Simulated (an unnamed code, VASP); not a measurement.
# Ge in VASP and in the unnamed code

```
CELL_PARAMETERS angstrom
4.00415 0.00000 0.00000
-2.00207 3.46769 0.00000
0.00000 0.00000 13.14504
ATOMIC_POSITIONS crystal
Ge 0.00000 0.00000 0.40681
Ge 0.00000 0.00000 0.59319
Ge 0.00000 0.00000 0.90681
Ge 0.00000 0.00000 0.09319
Ge 0.33333 0.66667 0.34414
Ge 0.66667 0.33333 0.65586
Ge 0.66667 0.33333 0.84414
Ge 0.33333 0.66667 0.15586
```

Alike in both runs: functional PBEsol; k mesh 12 × 12 × 4; occupations gaussian, width 0.1 eV; no spin polarisation.

The unnamed code relaxed the structure, and its values are those at the end. VASP's run is a single point on that final structure, the one shown.

```csv
,VASP,unnamed code
version,VASP 6.6.1,unnamed code
potentials or method,"VASP PAW PBE potentials, release 64 (Ge_d)","scalar-relativistic, plane waves, PAW"
plane-wave cutoff (eV),520,420
valence electrons in the cell,112,112
```

```csv
,VASP,unnamed code,unnamed code less VASP
gap on the k mesh at the Fermi level (eV),none,none,-
pressure (GPa),-0.1,0.0,+0.10
```

VASP's potentials were made for PBE, not for PBEsol, and the unnamed code warns of the same on its side. A gap of «none» marks a metal or a gap that the smearing closes.

Time and hardware:

- unnamed code: 7.5 s of wall time on 8 threads of an Intel Xeon 6975P-C (Granite Rapids), started by `dft run input.yaml --threads 8 --pin off --max-ram 24576MiB --backend cpu --events-out ev --progress --plain --runs-dir out`.

Each time is that of a single run on a host shared with other jobs, which can slow it. The unnamed code's time covers its whole relaxation, of 2 steps. The unnamed code was a development build.
